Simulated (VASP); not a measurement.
**Mo: single point with PBEsol**

Mo:

```
CELL_PARAMETERS angstrom
2.74397 0.00000 0.00000
-1.37198 2.37634 0.00000
1.37198 0.79211 2.34362
ATOMIC_POSITIONS crystal
Mo 0.00000 0.00000 0.00000
```

```json
{"Program": "VASP 6.6.1", "Task": "single point", "Functional": "PBEsol", "Potentials or basis": "VASP PAW PBE potentials, release 64 (Mo_sv)", "Cutoff": "500 eV", "k mesh": "15 × 15 × 15", "Occupations": "gaussian, width 0.1 eV", "Spin": "no spin polarisation", "Dipole correction": "no", "Further INCAR settings": "ALGO = Normal; EDIFF = 1e-06; NBANDS = 13"}
```

The pressure is 5.8 GPa and the band gap on the k mesh is zero (bands 7 and 8 overlap by 4.67 eV).

Stress tensor (GPa, compression positive):
```
6.06 0.00 0.00
0.00 6.06 0.00
0.00 0.00 5.15
```

Levels at points of the mesh, in eV from the Fermi level:
```tsv
k point	band 4	band 5	band 6	band 7	band 8	band 9	band 10	band 11
(0.00, 0.00, 0.00)	-33.84	-6.94	-1.31	-0.59	-0.59	2.08	2.08	13.07
```

Run time: 57 s on 1 thread of Intel Xeon 8481C, with other jobs on the host, peak memory 0.18 GiB.

Caveat: the cell stands under pressure; the PAW data sets were made with another functional, which shifts forces and pressure a little.
